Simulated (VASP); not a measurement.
# Nb2PdSe4 in VASP: single point with PBE

Aim: the single point of Nb2PdSe4 with PBE.

All numbers are computed with VASP 6.6.1; they aren't measurements. Logs are shortened: lines on timing, memory, paths and dates and some standing lists are left out, and cuts for length are marked.

### 1 The cell of the first run

The typed cell holds 7 atoms: a = 3.520 Å, b = 6.489 Å, c = 7.100 Å, α = 114.88°, β = 104.31°, γ = 89.99°.

### 2 Single point, PBE

INCAR reads:

```
  PREC = Accurate
  ENCUT = 520
  EDIFF = 1E-6
  ISMEAR = 0
  SIGMA = 0.2
  LREAL = F
  LASPH = T
  NELM = 60
  ALGO = Normal
  ISIF = 2
  LWAVE = F
  LCHARG = T
  GGA = PE
  LELF = T
  LVHAR = T
  NBANDS = 39
```

KPOINTS reads:

```
regular mesh
0
Gamma
  6 4 6
```

POSCAR reads:

```
Nb2PdSe4
1.0
    0.0014468837      3.5204976219      0.0007782883
   -2.8139502924      0.0004400582      5.8473008840
    6.8795239874     -1.7572883676     -0.0038522076
Nb Pd Se
2 1 4
Direct
    0.7482297761      0.6886920543      0.4958625715
    0.2517563100      0.3112944833      0.5040978827
    0.0000302773     -0.0000004273      0.0000525967
    0.1062688654      0.4605008821      0.2110509632
    0.8937142487      0.5394869652      0.7889088316
    0.3577681502      0.0201838736      0.7159919361
    0.6422323723      0.9798421688      0.2840352182
```

Potentials or basis: VASP PAW PBE potentials, release 64 (Nb_sv, Pd, Se).

Run with:

```
$ cat potpaw_PBE.64/Nb_sv/POTCAR potpaw_PBE.64/Pd/POTCAR potpaw_PBE.64/Se/POTCAR > POTCAR
$ mpirun -np 1 vasp_std > vasp.out
```

OUTCAR:

```text
PREC = Accurate
   ENCUT = 520
   EDIFF = 1E-6
   ISMEAR = 0
   LREAL = F
   LASPH = T
   NELM = 60
   ISIF = 2
   GGA = PE

 ion  position               nearest neighbor table
   1  0.748  0.689  0.496-   4 2.57   4 2.57   5 2.59   6 2.68   6 2.68   7 2.84   2 3.04   2 3.04
                             3 3.17
   2  0.252  0.311  0.504-   5 2.57   5 2.57   4 2.59   7 2.68   7 2.68   6 2.84   1 3.04   1 3.04
                             3 3.17
   3  0.000  1.000  0.000-   7 2.67   6 2.67   7 2.68   6 2.68   4 2.70   5 2.70   2 3.17   1 3.17

   4  0.106  0.461  0.211-   1 2.57   1 2.57   2 2.59   3 2.70
   5  0.894  0.539  0.789-   2 2.57   2 2.57   1 2.59   3 2.70
   6  0.358  0.020  0.716-   3 2.67   3 2.68   1 2.68   1 2.68   2 2.84
   7  0.642  0.980  0.284-   3 2.67   3 2.68   2 2.68   2 2.68   1 2.84

  LATTYP: Found a triclinic cell.
 ALAT       =     7.3352644192
 B/A-ratio  =     0.8846529882
 C/A-ratio  =     0.4799415269
 COS(alpha) =     0.0000888003
 COS(beta)  =     0.2408383012
 COS(gamma) =     0.4775097566

  Lattice vectors:

 A1 = (  -4.0670205787,  -1.7636493125,  -5.8442269647)
 A2 = (   2.8139502924,  -0.0004400582,  -5.8473008840)
 A3 = (  -0.0014468837,  -3.5204976219,  -0.0007782883)

Analysis of symmetry for initial positions (statically):
=====================================================================
 Subroutine PRICEL returns:
 Original cell was already a primitive cell.

 Routine SETGRP: Setting up the symmetry group for a
 triclinic supercell.

 Subroutine GETGRP returns: Found  1 space group operations
 (whereof  1 operations were pure point group operations)
 out of a pool of  2 trial point group operations.

The static configuration has the point symmetry C_1 .

Analysis of symmetry for dynamics (positions and initial velocities):
=====================================================================
 Subroutine PRICEL returns:
 Original cell was already a primitive cell.

 Routine SETGRP: Setting up the symmetry group for a
 triclinic supercell.

 Subroutine GETGRP returns: Found  1 space group operations
 (whereof  1 operations were pure point group operations)
 out of a pool of  2 trial point group operations.

The dynamic configuration has the point symmetry C_1 .

 Subroutine INISYM returns: Found  1 space group operations
 (whereof  1 operations are pure point group operations),
 and found     1 'primitive' translations

----------------------------------------------------------------------------------------

                                     Primitive cell

  volume of cell :     141.5984

  direct lattice vectors                    reciprocal lattice vectors
     0.001446884  3.520497622  0.000778288     0.072567166  0.284013213  0.034900789
    -2.813950292  0.000440058  5.847300884     0.000086117 -0.000037852  0.171060523
     6.879523987 -1.757288368 -0.003852208     0.145378857 -0.000075216  0.069962008

  length of vectors
     3.520498005  6.489163588  7.100417420     0.295207662  0.171060549  0.161337225

  position of ions in fractional coordinates (direct lattice)
     0.748229776  0.688692054  0.495862571
     0.251756310  0.311294483  0.504097883
     0.000030277  0.999999573  0.000052597
     0.106268865  0.460500882  0.211050963
     0.893714249  0.539486965  0.788908832
     0.357768150  0.020183874  0.715991936
     0.642232372  0.979842169  0.284035218

  ion indices of the primitive-cell ions
   primitive index   ion index
                 1           1
                 2           2
                 3           3
                 4           4
                 5           5
                 6           6
                 7           7

----------------------------------------------------------------------------------------

 KPOINTS: regular mesh

Automatic generation of k-mesh.
 Grid dimensions read from file:
 generate k-points for:    6    4    6

 Generating k-lattice:

  Cartesian coordinates                     Fractional coordinates (reciprocal lattice)
     0.012094528  0.047335535  0.005816798     0.166666667  0.000000000 -0.000000000
     0.000021529 -0.000009463  0.042765131    -0.000000000  0.250000000  0.000000000
     0.024229809 -0.000012536  0.011660335     0.000000000 -0.000000000  0.166666667

  Length of vectors
     0.049201277  0.042765137  0.026889538

  Shift w.r.t. Gamma in fractional coordinates (k-lattice)
     0.000000000  0.000000000  0.000000000

 Subroutine IBZKPT returns following result:
 ===========================================

 Found     76 irreducible k-points:

 Following reciprocal coordinates:
            Coordinates               Weight
  0.000000  0.000000  0.000000      1.000000
  0.166667 -0.000000 -0.000000      2.000000
  0.333333 -0.000000  0.000000      2.000000
  0.500000 -0.000000  0.000000      1.000000
  0.000000  0.250000  0.000000      2.000000
  0.166667  0.250000  0.000000      2.000000
[... 16 lines left out ...]
  0.333333  0.250000  0.166667      2.000000
  0.500000  0.250000  0.166667      2.000000
 [... further k-points ...]
   k-points           NKPTS =     76   k-points in BZ     NKDIM =     76   number of bands    NBANDS=     39
   number of dos      NEDOS =    301   number of ions     NIONS =      7
   total plane-waves  NPLWV =  72576
   dimension x,y,z NGX =    28 NGY =   48 NGZ =   54
   dimension x,y,z NGXF=    56 NGYF=   96 NGZF=  108
   ions per type =               2   1   4
   NGX,Y,Z   is equivalent  to a cutoff of  13.22, 12.30, 12.64 a.u.
   NGXF,Y,Z  is equivalent  to a cutoff of  26.44, 24.59, 25.29 a.u.
 SYSTEM =  unknown system
   PREC   = accura    normal or accurate (medium, high low for compatibility)
   ISTART =      0    job   : 0-new  1-cont  2-samecut
   ICHARG =      2    charge: 1-file 2-atom 10-const
   ISPIN  =      1    spin polarized calculation?
   LNONCOLLINEAR =      F non collinear calculations
   LSORBIT =      F    spin-orbit coupling
   LASPH  =      T    aspherical Exc in radial PAW
   ENCUT  =  520.0 eV  38.22 Ry    6.18 a.u.   6.55 12.07 13.20*2*pi/ulx,y,z
   NELM   =     60;   NELMIN=  2; NELMDL= -5     # of ELM steps
   EDIFF  = 0.1E-05   stopping-criterion for ELM
   LREAL  =      F    real-space projection
   EDIFFG = 0.1E-04   stopping-criterion for IOM
   NSW    =      0    number of steps for IOM
   IBRION =     -1    ionic relax: 0-MD 1-quasi-New 2-CG
   NFREE  =      0    steps in history (QN), initial steepest desc. (CG)
   ISIF   =      2    stress and relaxation
   ISYM   =      2    0-nonsym 1-usesym 2-fastsym
   POTIM  = 0.5000    time-step for ionic-motion
   TEBEG  =    0.0;   TEEND  =   0.0 temperature during run
   PSTRESS=    0.0 pullay stress
   NELECT =      60.0000    total number of electrons
   NUPDOWN=      -1.0000    fix difference up-down
   EMIN   =  10.00;   EMAX   =-10.00  energy-range for DOS
   EFERMI =   0.00;   METHOD = LEGACY
   ISMEAR =     0;   SIGMA  =   0.20  broadening in eV -4-tet -1-fermi 0-gaus
   EFERMI_NEDOS =   21; number of points for ismear=-14 and -15
   IALGO  =     38    algorithm
   IMIX   =      4    mixing-type and parameters
     AMIX     =   0.40;   BMIX     =  1.00
     AMIX_MAG =   1.60;   BMIX_MAG =  1.00
  volume/ion in A,a.u.               =      20.23       136.51
  Fermi-wavevector in a.u.,A,eV,Ry     =   1.229624  2.323653 20.571687  1.511976
  Thomas-Fermi vector in A             =   2.364505
   LORBIT       =      0    0 simple, 1 ext, 2 COOP (PROOUT), +10 PAW based schemes
   GGA     = PE    functional components
   LHFCALC =     F    Hartree Fock is set to
   AEXX    =    0.0000 exact exchange contribution
   IVDW    =     0    specifies the selected vdW correction
   LEPSILON=     F    determine dielectric tensor
   LRPA    =     F    only Hartree local field effects (RPA)
 non-spin polarized calculation
 Gauss-broadening in eV      SIGMA  =   0.20
  energy-cutoff  :      520.00
  volume of cell :      141.60
 maximum number of plane-waves:      3852
 NGX is ok and might be reduce to    28

 number of electron      60.0000005 magnetization

 Free energy of the ion-electron system (eV)
  ---------------------------------------------------
  ext. energy  EPLUGINS =         0.00000000
  ---------------------------------------------------
  free energy    TOTEN  =       -44.70520218 eV

  energy without entropy =      -44.62560213  energy(sigma->0) =      -44.66540216

 E-fermi :   6.9806     XC(G=0): -10.8117

 val. band max:        6.9727170728   @ k =   0.0000   0.5000   0.3333
 cond. band min:       7.0133869809   @ k =   0.1667  -0.2500   0.1667
 fundamental gap:      0.0406699081
 Fermi energy:         6.9805999388

 k-point     1 :       0.0000    0.0000    0.0000
  band No.  band energies     occupation
      1     -48.3317      2.00000
      2     -48.2778      2.00000
      3     -24.5562      2.00000
      4     -24.5014      2.00000
      5     -24.4305      2.00000
      6     -24.3671      2.00000
[... 31 lines left out ...]
     38      10.3012      0.00000
     39      10.4390      0.00000

 k-point     2 :       0.1667   -0.0000   -0.0000
  band No.  band energies     occupation
      1     -48.3259      2.00000
      2     -48.2792      2.00000
      3     -24.5508      2.00000
      4     -24.4931      2.00000
      5     -24.4737      2.00000
      6     -24.3797      2.00000
[... 31 lines left out ...]
     38      10.3602      0.00000
     39      11.0229      0.00000

 k-point     3 :       0.3333   -0.0000    0.0000
  band No.  band energies     occupation
      1     -48.3116      2.00000
      2     -48.2846      2.00000
      3     -24.5658      2.00000
      4     -24.5604      2.00000
      5     -24.4606      2.00000
      6     -24.4145      2.00000
[... 832 lines left out ...]
 k-point    23 :       0.3333    0.2500    0.1667
  band No.  band energies     occupation
      1     -48.3115      2.00000
      2     -48.2848      2.00000
      3     -24.5680      2.00000
      4     -24.5621      2.00000
      5     -24.4605      2.00000
      6     -24.4146      2.00000
[... 31 lines left out ...]
     38      10.4728      0.00000
     39      10.6066      0.00000

 k-point    24 :       0.5000    0.2500    0.1667
  band No.  band energies     occupation
      1     -48.2960      2.00000
      2     -48.2958      2.00000
      3     -24.5968      2.00000
      4     -24.5965      2.00000
      5     -24.4348      2.00000
      6     -24.4345      2.00000
[... 31 lines left out ...]
     38      10.8487      0.00000
     39      11.2260      0.00000

 [... further k-points ...]

------------------------ aborting loop because EDIFF is reached ----------------------------------------

  FORCE on cell =-STRESS in cart. coord.  units (eV):
  Direction    XX          YY          ZZ          XY          YZ          ZX
  --------------------------------------------------------------------------------------
  -------------------------------------------------------------------------------------
  Total       -0.0093584      0.0101564     -0.0283420     -0.0058560     -0.0098236     -0.0134111
  in kB       -0.1058893      0.1149191     -0.3206876     -0.0662605     -0.1111531     -0.1517461
  external PRESSURE =      -0.1038859 kB  Pullay stress =       0.0000000 kB

 VOLUME and BASIS-vectors are now :
 -----------------------------------------------------------------------------
  energy-cutoff  :      520.00
  volume of cell :      141.60
      direct lattice vectors                 reciprocal lattice vectors
     0.001446884  3.520497622  0.000778288     0.072567166  0.284013213  0.034900789
    -2.813950292  0.000440058  5.847300884     0.000086117 -0.000037852  0.171060523
     6.879523987 -1.757288368 -0.003852208     0.145378857 -0.000075216  0.069962008

 POSITION                                       TOTAL-FORCE (eV/Angst)
 -----------------------------------------------------------------------------------
      1.47444      1.76307      4.02566        -0.003714      0.000069     -0.005126
      2.59235      0.00060      1.81849         0.004288     -0.000278      0.006655
     -2.81359      0.00045      5.84730        -0.001225     -0.000092     -0.000249
      0.15626      0.00344      2.69196         0.004181     -0.000818     -0.003394
      3.91052      1.76022      3.15220        -0.003781      0.000822      0.004201
      4.86940      0.00133      0.11554        -0.004202      0.000414     -0.006111
     -0.80227      1.76228      5.72884         0.004452     -0.000117      0.004022
 -----------------------------------------------------------------------------------
    total drift:                                0.000051     -0.000001     -0.000109

  FREE ENERGIE OF THE ION-ELECTRON SYSTEM (eV)
  ---------------------------------------------------
  free  energy   TOTEN  =       -44.7052021826 eV

  energy  without entropy=      -44.6256021325  energy(sigma->0) =      -44.66540216
```

Run time: 12 min. Hardware: 1 thread of Intel Xeon 8259CL, shared host; peak memory 0.52 GiB.

What came out:

```yaml
Free_energy: -44.7052 eV
Pressure: 0.0 GPa
Largest_force: 0.008 eV/Å
Band_gap_on_the_k_mesh: zero (bands 30 and 31 overlap by 0.52 eV)
```

Forces on the atoms (eV/Å):
```
Nb  -0.004  0.000 -0.005
Nb   0.004  0.000  0.007
Pd  -0.001  0.000  0.000
Se   0.004 -0.001 -0.003
Se  -0.004  0.001  0.004
Se  -0.004  0.000 -0.006
Se   0.004  0.000  0.004
```

The gap in the log of VASP goes by the Fermi energy; the results here count the filled bands.